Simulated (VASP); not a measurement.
Here is a VASP 6.6.1 calculation.

INCAR

```
PREC = Accurate
ENCUT = 500
EDIFF = 1E-6
ISMEAR = 1
SIGMA = 0.13605693122994
LREAL = F
LASPH = T
NELM = 200
ALGO = Normal
ISIF = 2
LWAVE = F
LCHARG = F
ISPIN = 2
MAGMOM = 0 0 0 0.69
LORBIT = 11
GGA = PE
NBANDS = 32
GGA_COMPAT = F
```

Contents of KPOINTS:

```
regular mesh
0
Gamma
  1 1 1
```

The input POSCAR:

```
K3Ge
1.0
    0.0000000000      4.3110110000      4.3110110000
    4.3110110000      0.0000000000      4.3110110000
    4.3110110000      4.3110110000      0.0000000000
K Ge
3 1
Direct
    0.2500000000      0.2500000000      0.2500000000
    0.7500000000      0.7500000000      0.7500000000
    0.5000000000      0.5000000000      0.5000000000
    0.0000000000      0.0000000000      0.0000000000
```

Potentials or basis: VASP PAW PBE potentials, release 64 (K_sv, Ge_d).

Launch:

```bash
$ cat potpaw_PBE.64/K_sv/POTCAR potpaw_PBE.64/Ge_d/POTCAR > POTCAR
$ mpirun -np 1 vasp_gam > vasp.out
```

Question: Predict the net moment.

Answer: 3.00 μB per cell.

Question: Predict the site moments.

Answer: K +0.04, +0.01 (each value once); Ge +0.89 μB.

Cost: the PBE single point behind this (4 atoms in its input) took 27 s (wall time) on one MPI rank of AMD EPYC 7R13 (Zen 3). The host was shared with other jobs, which can slow a run.
